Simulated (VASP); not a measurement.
# C (Pm-3m) in VASP: notebook

C is run at these levels: PBE; tasks: electric field gradients.

Program: VASP 6.6.1. These are calculated values, not measurements. Logs are shortened: lines on timing, memory, paths and dates and some standing lists are left out, and cuts for length are marked.

**1. The cell of the first run**

It takes space group Pm-3m (No. 221, cubic). The conventional cell has a = 1.752 Å, b = 1.752 Å, c = 1.752 Å, α = 90.00°, β = 90.00°, γ = 90.00°. C (site symmetry m-3m) has 6 C at 1.75 Å within 2.3 Å.

**2. Electric field gradients, PBE (5.37 Å³/atom)**

File INCAR:

```
SYSTEM = C
PREC = Accurate
ENCUT = 520
EDIFF = 1E-8
ISMEAR = -1
SIGMA = 0.03
LREAL = .False.
LASPH = .True.
NELM = 60
ALGO = Normal
ISIF = 2
LWAVE = .False.
LCHARG = .False.
GGA = PE
LEFG = .True.
NBANDS = 8
```

File KPOINTS:

```
Automatic mesh
0
Gamma
  15 15 15
  0 0 0
```

File POSCAR:

```
C
1.0
    1.7515661725      0.0000000000      0.0000000000
    0.0000000000      1.7515661725      0.0000000000
    0.0000000000      0.0000000000      1.7515661725
C
1
Direct
    0.0000000000      0.0000000000      0.0000000000
```

Potentials or basis: VASP PAW PBE potentials, release 64 (C).

Started as:

```console
> cat potpaw_PBE.64/C/POTCAR > POTCAR
> mpirun -np 1 vasp_std > vasp.out
```

OUTCAR:

```text
SYSTEM = C
   PREC = Accurate
   ENCUT = 520
   EDIFF = 1E-8
   ISMEAR = -1
   LREAL = .False.
   LASPH = .True.
   NELM = 60
   ISIF = 2
   GGA = PE

 ion  position               nearest neighbor table
   1  0.000  0.000  0.000-

  LATTYP: Found a simple cubic cell.
 ALAT       =     1.7515661725

  Lattice vectors:

 A1 = (   1.7515661725,   0.0000000000,   0.0000000000)
 A2 = (   0.0000000000,   1.7515661725,   0.0000000000)
 A3 = (   0.0000000000,   0.0000000000,   1.7515661725)

Analysis of symmetry for initial positions (statically):
=====================================================================
 Subroutine PRICEL returns:
 Original cell was already a primitive cell.

 Routine SETGRP: Setting up the symmetry group for a
 simple cubic supercell.

 Subroutine GETGRP returns: Found 48 space group operations
 (whereof 48 operations were pure point group operations)
 out of a pool of 48 trial point group operations.

The static configuration has the point symmetry O_h .

Analysis of symmetry for dynamics (positions and initial velocities):
=====================================================================
 Subroutine PRICEL returns:
 Original cell was already a primitive cell.

 Routine SETGRP: Setting up the symmetry group for a
 simple cubic supercell.

 Subroutine GETGRP returns: Found 48 space group operations
 (whereof 48 operations were pure point group operations)
 out of a pool of 48 trial point group operations.

The dynamic configuration has the point symmetry O_h .

 Subroutine INISYM returns: Found 48 space group operations
 (whereof 48 operations are pure point group operations),
 and found     1 'primitive' translations

----------------------------------------------------------------------------------------

                                     Primitive cell

  volume of cell :       5.3738

  direct lattice vectors                    reciprocal lattice vectors
     1.751566173  0.000000000  0.000000000     0.570917625  0.000000000  0.000000000
     0.000000000  1.751566173  0.000000000     0.000000000  0.570917625  0.000000000
     0.000000000  0.000000000  1.751566173     0.000000000  0.000000000  0.570917625

  length of vectors
     1.751566173  1.751566173  1.751566173     0.570917625  0.570917625  0.570917625

  position of ions in fractional coordinates (direct lattice)
     0.000000000  0.000000000  0.000000000

  ion indices of the primitive-cell ions
   primitive index   ion index
                 1           1

----------------------------------------------------------------------------------------

 KPOINTS: Automatic mesh

Automatic generation of k-mesh.
 Grid dimensions read from file:
 generate k-points for:   15   15   15

 Generating k-lattice:

  Cartesian coordinates                     Fractional coordinates (reciprocal lattice)
     0.038061175  0.000000000  0.000000000     0.066666667  0.000000000  0.000000000
     0.000000000  0.038061175  0.000000000     0.000000000  0.066666667  0.000000000
     0.000000000  0.000000000  0.038061175     0.000000000  0.000000000  0.066666667

  Length of vectors
     0.038061175  0.038061175  0.038061175

  Shift w.r.t. Gamma in fractional coordinates (k-lattice)
     0.000000000  0.000000000  0.000000000

 Subroutine IBZKPT returns following result:
 ===========================================

 Found    120 irreducible k-points:

 Following reciprocal coordinates:
            Coordinates               Weight
  0.000000  0.000000  0.000000      1.000000
  0.066667  0.000000  0.000000      6.000000
  0.133333  0.000000  0.000000      6.000000
  0.200000  0.000000  0.000000      6.000000
  0.266667  0.000000  0.000000      6.000000
  0.333333  0.000000  0.000000      6.000000
[... 16 lines left out ...]
  0.266667  0.200000  0.000000     24.000000
  0.333333  0.200000  0.000000     24.000000
 [... further k-points ...]
   k-points           NKPTS =    120   k-points in BZ     NKDIM =    120   number of bands    NBANDS=      8
   number of dos      NEDOS =    301   number of ions     NIONS =      1
   total plane-waves  NPLWV =   2744
   dimension x,y,z NGX =    14 NGY =   14 NGZ =   14
   dimension x,y,z NGXF=    28 NGYF=   28 NGZF=   28
   ions per type =               1
   NGX,Y,Z   is equivalent  to a cutoff of  13.29, 13.29, 13.29 a.u.
   NGXF,Y,Z  is equivalent  to a cutoff of  26.58, 26.58, 26.58 a.u.
 SYSTEM =  C
   PREC   = accura    normal or accurate (medium, high low for compatibility)
   ISTART =      0    job   : 0-new  1-cont  2-samecut
   ICHARG =      2    charge: 1-file 2-atom 10-const
   ISPIN  =      1    spin polarized calculation?
   LNONCOLLINEAR =      F non collinear calculations
   LSORBIT =      F    spin-orbit coupling
   LASPH  =      T    aspherical Exc in radial PAW
   ENCUT  =  520.0 eV  38.22 Ry    6.18 a.u.   3.26  3.26  3.26*2*pi/ulx,y,z
   NELM   =     60;   NELMIN=  2; NELMDL= -5     # of ELM steps
   EDIFF  = 0.1E-07   stopping-criterion for ELM
   LREAL  =      F    real-space projection
   EDIFFG = 0.1E-06   stopping-criterion for IOM
   NSW    =      0    number of steps for IOM
   IBRION =     -1    ionic relax: 0-MD 1-quasi-New 2-CG
   NFREE  =      0    steps in history (QN), initial steepest desc. (CG)
   ISIF   =      2    stress and relaxation
   ISYM   =      2    0-nonsym 1-usesym 2-fastsym
   POTIM  = 0.5000    time-step for ionic-motion
   TEBEG  =    0.0;   TEEND  =   0.0 temperature during run
   PSTRESS=    0.0 pullay stress
   NELECT =       4.0000    total number of electrons
   NUPDOWN=      -1.0000    fix difference up-down
   EMIN   =  10.00;   EMAX   =-10.00  energy-range for DOS
   EFERMI =   0.00;   METHOD = LEGACY
   ISMEAR =    -1;   SIGMA  =   0.03  broadening in eV -4-tet -1-fermi 0-gaus
   EFERMI_NEDOS =   21; number of points for ismear=-14 and -15
   IALGO  =     38    algorithm
   IMIX   =      4    mixing-type and parameters
     AMIX     =   0.40;   BMIX     =  1.00
     AMIX_MAG =   1.60;   BMIX_MAG =  1.00
  volume/ion in A,a.u.               =       5.37        36.26
  Fermi-wavevector in a.u.,A,eV,Ry     =   1.483662  2.803714 29.949860  2.201253
  Thomas-Fermi vector in A             =   2.597296
   LORBIT       =      0    0 simple, 1 ext, 2 COOP (PROOUT), +10 PAW based schemes
   GGA     = PE    functional components
   LHFCALC =     F    Hartree Fock is set to
   AEXX    =    0.0000 exact exchange contribution
   IVDW    =     0    specifies the selected vdW correction
   LEPSILON=     F    determine dielectric tensor
   LRPA    =     F    only Hartree local field effects (RPA)
 non-spin polarized calculation
  energy-cutoff  :      520.00
  volume of cell :        5.37
 maximum number of plane-waves:       154
 NGX is ok and might be reduce to    14
   NGX =  7   NGY =  7   NGZ =  7

 number of electron       4.0000001 magnetization

 Free energy of the ion-electron system (eV)
  ---------------------------------------------------
  ext. energy  EPLUGINS =         0.00000000
  ---------------------------------------------------
  free energy    TOTEN  =        -6.45638245 eV

  energy without entropy =       -6.45507339  energy(sigma->0) =       -6.45572792

 E-fermi :  11.3808     XC(G=0): -14.0157

 val. band max:       11.3512682212   @ k =   0.4000   0.4000   0.0000
 cond. band min:      11.3983353920   @ k =   0.4000   0.4000   0.0667
 fundamental gap:      0.0470671708
 Fermi energy:        11.3808464713

 k-point     1 :       0.0000    0.0000    0.0000
  band No.  band energies     occupation
      1     -11.2356      2.00000
      2      21.0867      0.00000
      3      21.0867      0.00000
      4      21.0867      0.00000
      5      37.3348      0.00000
      6      37.3348      0.00000
      7      43.5014      0.00000
      8      68.7809      0.00000

 k-point     2 :       0.0667    0.0000    0.0000
  band No.  band energies     occupation
      1     -11.0572      2.00000
      2      19.7704      0.00000
      3      21.2083      0.00000
      4      21.2083      0.00000
      5      37.5357      0.00000
      6      38.7658      0.00000
      7      43.4862      0.00000
      8      67.6487      0.00000
[... 221 lines left out ...]
 k-point    23 :       0.2667    0.2000    0.0000
  band No.  band energies     occupation
      1      -6.8154      2.00000
      2      10.3429      2.00000
      3      16.5643      0.00000
      4      23.7575      0.00000
      5      37.8139      0.00000
      6      45.3818      0.00000
      7      52.4217      0.00000
      8      56.0022      0.00000

 k-point    24 :       0.3333    0.2000    0.0000
  band No.  band energies     occupation
      1      -5.2452      2.00000
      2       7.2677      2.00000
      3      17.3783      0.00000
      4      24.4430      0.00000
      5      35.5014      0.00000
      6      46.7301      0.00000
      7      54.1011      0.00000
      8      54.7766      0.00000

 [... further k-points ...]

------------------------ aborting loop because EDIFF is reached ----------------------------------------

  FORCE on cell =-STRESS in cart. coord.  units (eV):
  Direction    XX          YY          ZZ          XY          YZ          ZX
  --------------------------------------------------------------------------------------
  -------------------------------------------------------------------------------------
  Total        0.4552640      0.4552640      0.4552640      0.0000000      0.0000000     -0.0000000
  in kB      135.7357353    135.7357353    135.7357353      0.0000000      0.0000000     -0.0000000
  external PRESSURE =     135.7357353 kB  Pullay stress =       0.0000000 kB

 VOLUME and BASIS-vectors are now :
 -----------------------------------------------------------------------------
  energy-cutoff  :      520.00
  volume of cell :        5.37
      direct lattice vectors                 reciprocal lattice vectors
     1.751566173  0.000000000  0.000000000     0.570917625  0.000000000  0.000000000
     0.000000000  1.751566173  0.000000000     0.000000000  0.570917625  0.000000000
     0.000000000  0.000000000  1.751566173     0.000000000  0.000000000  0.570917625

 POSITION                                       TOTAL-FORCE (eV/Angst)
 -----------------------------------------------------------------------------------
      0.00000      0.00000      0.00000         0.000000      0.000000      0.000000
 -----------------------------------------------------------------------------------
    total drift:                               -0.000000     -0.000000     -0.000000

  FREE ENERGIE OF THE ION-ELECTRON SYSTEM (eV)
  ---------------------------------------------------
  free  energy   TOTEN  =        -6.4563824540 eV

  energy  without entropy=       -6.4550733854  energy(sigma->0) =       -6.45572792

 Electric field gradients (V/A^2)
---------------------------------------------------------------------
 ion       V_xx      V_yy      V_zz      V_xy      V_xz      V_yz
---------------------------------------------------------------------
   1      -0.000    -0.000     0.000     0.000     0.000    -0.000
---------------------------------------------------------------------

 Electric field gradients after diagonalization (V/A^2)
 (convention: |V_zz| > |V_xx| > |V_yy|)
----------------------------------------------------------------------
 ion       V_xx      V_yy      V_zz     asymmetry (V_yy - V_xx)/ V_zz
----------------------------------------------------------------------
   1      -0.000    -0.000     0.000       0.241
----------------------------------------------------------------------

           NMR quadrupolar parameters

 Cq : quadrupolar parameter    Cq=e*Q*V_zz/h
 eta: asymmetry parameters     (V_yy - V_xx)/ V_zz
 Q  : nuclear electric quadrupole moment in mb (millibarn)
----------------------------------------------------------------------
 ion       Cq(MHz)       eta       Q (mb)
----------------------------------------------------------------------
   1       0.000       0.241       1.000
----------------------------------------------------------------------
```

Wall time 1.7 s (1 thread of Intel Xeon 6975P-C (Granite Rapids), shared host); peak memory 0.11 GiB.

Results:

| Item | Value |
| --- | --- |
| Free energy | -6.4564 eV |
| Pressure | 13.6 GPa |
| Band gap on the k mesh | zero (bands 2 and 3 overlap by 11.65 eV) |
| Largest electric field gradient by atom | zero within the noise of the run |

Caveat: the cell stands under pressure.

**3. Electric field gradients, PBE (5.71 Å³/atom)**

This run uses another cell than the first one, of 5.71 Å³/atom.

File INCAR:

```
PREC = Accurate
ENCUT = 520
EDIFF = 1E-8
ISMEAR = -1
SIGMA = 0.03
LREAL = F
LASPH = T
NELM = 80
ALGO = Normal
ISIF = 2
LWAVE = F
LCHARG = F
GGA = PE
LEFG = T
NBANDS = 8
```

File KPOINTS:

```
regular mesh
0
Gamma
  15 15 15
```

File POSCAR:

```
C
1.0
    1.7873222511      0.0000000000      0.0000000000
    0.0000000000      1.7873222511      0.0000000000
    0.0000000000      0.0000000000      1.7873222511
C
1
Direct
    0.0000000000      0.0000000000      0.0000000000
```

Potentials or basis: VASP PAW PBE potentials, release 64 (C).

Started as:

```console
> cat potpaw_PBE.64/C/POTCAR > POTCAR
> mpirun -np 1 vasp_std > vasp.out
```

OUTCAR:

```text
PREC = Accurate
   ENCUT = 520
   EDIFF = 1E-8
   ISMEAR = -1
   LREAL = F
   LASPH = T
   NELM = 80
   ISIF = 2
   GGA = PE

 ion  position               nearest neighbor table
   1  0.000  0.000  0.000-

  LATTYP: Found a simple cubic cell.
 ALAT       =     1.7873222511

  Lattice vectors:

 A1 = (   1.7873222511,   0.0000000000,   0.0000000000)
 A2 = (   0.0000000000,   1.7873222511,   0.0000000000)
 A3 = (   0.0000000000,   0.0000000000,   1.7873222511)

Analysis of symmetry for initial positions (statically):
=====================================================================
 Subroutine PRICEL returns:
 Original cell was already a primitive cell.

 Routine SETGRP: Setting up the symmetry group for a
 simple cubic supercell.

 Subroutine GETGRP returns: Found 48 space group operations
 (whereof 48 operations were pure point group operations)
[... 444 lines left out ...]

 VOLUME and BASIS-vectors are now :
 -----------------------------------------------------------------------------
  energy-cutoff  :      520.00
  volume of cell :        5.71
      direct lattice vectors                 reciprocal lattice vectors
     1.787322251  0.000000000  0.000000000     0.559496196  0.000000000  0.000000000
     0.000000000  1.787322251  0.000000000     0.000000000  0.559496196  0.000000000
     0.000000000  0.000000000  1.787322251     0.000000000  0.000000000  0.559496196

 POSITION                                       TOTAL-FORCE (eV/Angst)
 -----------------------------------------------------------------------------------
      0.00000      0.00000      0.00000         0.000000      0.000000      0.000000
 -----------------------------------------------------------------------------------
    total drift:                               -0.000000     -0.000000     -0.000000

  FREE ENERGIE OF THE ION-ELECTRON SYSTEM (eV)
  ---------------------------------------------------
  free  energy   TOTEN  =        -6.4640366676 eV

  energy  without entropy=       -6.4626688832  energy(sigma->0) =       -6.46335278

 Electric field gradients (V/A^2)
---------------------------------------------------------------------
 ion       V_xx      V_yy      V_zz      V_xy      V_xz      V_yz
---------------------------------------------------------------------
   1       0.000    -0.000     0.000    -0.000     0.000    -0.000
---------------------------------------------------------------------

 Electric field gradients after diagonalization (V/A^2)
 (convention: |V_zz| > |V_xx| > |V_yy|)
----------------------------------------------------------------------
 ion       V_xx      V_yy      V_zz     asymmetry (V_yy - V_xx)/ V_zz
----------------------------------------------------------------------
   1       0.000     0.000    -0.000       0.274
----------------------------------------------------------------------

           NMR quadrupolar parameters

 Cq : quadrupolar parameter    Cq=e*Q*V_zz/h
 eta: asymmetry parameters     (V_yy - V_xx)/ V_zz
 Q  : nuclear electric quadrupole moment in mb (millibarn)
----------------------------------------------------------------------
 ion       Cq(MHz)       eta       Q (mb)
----------------------------------------------------------------------
   1      -0.000       0.274       1.000
----------------------------------------------------------------------
```

OSZICAR:

```text
N       E                     dE             d eps       ncg     rms          rms(c)
DAV:   1    -0.493547295127E+01   -0.49355E+01   -0.25469E+03  2160   0.487E+02
DAV:   2    -0.646645536135E+01   -0.15310E+01   -0.14740E+01  2496   0.295E+01
DAV:   3    -0.646986523703E+01   -0.34099E-02   -0.34093E-02  2328   0.147E+00
DAV:   4    -0.646986571564E+01   -0.47861E-06   -0.47875E-06  2888   0.169E-02
DAV:   5    -0.646986571419E+01    0.14505E-08   -0.50632E-10  2264   0.903E-05    0.185E+00
DAV:   6    -0.646284603366E+01    0.70197E-02   -0.89955E-03  2064   0.619E-01    0.115E+00
DAV:   7    -0.646391594855E+01   -0.10699E-02   -0.13522E-02  2048   0.823E-01    0.127E-01
DAV:   8    -0.646403722750E+01   -0.12128E-03   -0.23951E-04  2056   0.118E-01    0.190E-02
DAV:   9    -0.646403607659E+01    0.11509E-05   -0.16712E-05  2528   0.279E-02    0.815E-03
DAV:  10    -0.646403670791E+01   -0.63132E-06   -0.45558E-07  2208   0.554E-03    0.899E-04
DAV:  11    -0.646403668947E+01    0.18439E-07   -0.23598E-08  2368   0.130E-03    0.186E-04
DAV:  12    -0.646403666649E+01    0.22977E-07   -0.15969E-09  1968   0.355E-04    0.223E-05
DAV:  13    -0.646403666757E+01   -0.10833E-08   -0.16197E-11  1080   0.328E-05
   1 F= -.64640367E+01 E0= -.64633528E+01  d E =-.136778E-02
```

Run time: 1.7 s. Hardware: 1 thread of Intel Xeon 6975P-C (Granite Rapids), shared host; peak memory 0.1 GiB.

Results:

| Item | Value |
| --- | --- |
| Free energy | -6.4640 eV |
| Pressure | -5.6 GPa |
| Band gap on the k mesh | zero (bands 2 and 3 overlap by 11.45 eV) |
| Largest electric field gradient by atom | zero within the noise of the run |

Levels at points of the mesh, in eV from the Fermi level:
| k point | band 1 | band 2 | band 3 | band 4 | band 5 | band 6 | band 7 |
| --- | --- | --- | --- | --- | --- | --- | --- |
| (0.00, 0.00, 0.00) | -21.60 | 9.31 | 9.31 | 9.31 | 25.44 | 25.44 | 30.68 |

Caveat: the cell stands under tension.
